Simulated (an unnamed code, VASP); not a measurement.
## One calculation of P, two programs

The input INCAR:

```
  PREC = Accurate
  ENCUT = 520
  EDIFF = 1E-7
  ISMEAR = 0
  SIGMA = 0.1
  LREAL = False
  LASPH = True
  NELM = 80
  ALGO = Normal
  ISIF = 2
  LWAVE = False
  LCHARG = False
  GGA = PE
  NBANDS = 30
```

Contents of KPOINTS:

```
regular mesh
0
Gamma
  6 4 4
```

Contents of POSCAR:

```
P
1.0
    3.2559551400      0.0000000000      0.0000000000
    0.0000000000      5.5924485100      0.0000000000
    0.0000000000      0.0000000000      5.8951385800
P
8
Direct
    0.1439704100      0.5629558500      0.1590805600
    0.1439704100      0.9370441500      0.6590805600
    0.6439704100      0.0629558500      0.8409194400
    0.3560295900      0.9370441500      0.1590805600
    0.8560295900      0.0629558500      0.3409194400
    0.8560295900      0.4370441500      0.8409194400
    0.6439704100      0.4370441500      0.3409194400
    0.3560295900      0.5629558500      0.6590805600
```

Input for the unnamed code:

```yaml
crystal:
  lattice:
    - [3.25595514, 0.0, 0.0]
    - [0.0, 5.59244851, 0.0]
    - [0.0, 0.0, 5.89513858]
  atoms:
    - { symbol: P, position: [0.14397041, 0.56295585, 0.15908056] }
    - { symbol: P, position: [0.14397041, 0.93704415, 0.65908056] }
    - { symbol: P, position: [0.64397041, 0.06295585, 0.84091944] }
    - { symbol: P, position: [0.35602959, 0.93704415, 0.15908056] }
    - { symbol: P, position: [0.85602959, 0.06295585, 0.34091944] }
    - { symbol: P, position: [0.85602959, 0.43704415, 0.84091944] }
    - { symbol: P, position: [0.64397041, 0.43704415, 0.34091944] }
    - { symbol: P, position: [0.35602959, 0.56295585, 0.65908056] }
basis:
  ecutwfc: 420
kpoints:
  mp_grid: { grid: [6, 4, 4] }
hamiltonian:
  xc: pbe
scf:
  occupations: { method: gaussian, width: 0.1 }
  lower_state_search: "off"
output:
  forces: true
  stress: true
  eigenvalues: true
```

Alike in both runs: task single point; functional PBE; k mesh 6 × 4 × 4; occupations gaussian, width 0.1 eV; no spin polarisation.

|  | VASP | unnamed code |
| --- | --- | --- |
| version | VASP 6.6.1 | unnamed code |
| potentials or method | VASP PAW PBE potentials, release 64 (P) | scalar-relativistic, plane waves, PAW |
| plane-wave cutoff (eV) | 520 | 420 |
| valence electrons in the cell | 40 | 40 |

|  | VASP | unnamed code | unnamed code less VASP |
| --- | --- | --- | --- |
| gap on the k mesh at the Fermi level (eV) | none | none | - |
| rms of the force components (eV/Å) | 1.239 | 1.266 | +0.0271 |

Atom by atom the forces differ by 0.027 eV/Å (rms over components). A gap of «none» marks a metal or a gap that the smearing closes. The functional is the same, so the differences come from potentials, cutoffs and numerics.

Cost of the runs:

- unnamed code: 5.8 s of wall time on 1 thread of an Arm Neoverse V1, started by `dft run input.yaml --threads 1 --pin off --max-ram 2560MiB --backend cpu --events-out ev --progress --plain --runs-dir out`.

Each time is that of a single run on a host shared with other jobs, which can slow it. A run may also have computed things that aren't shown. The unnamed code was a development build.
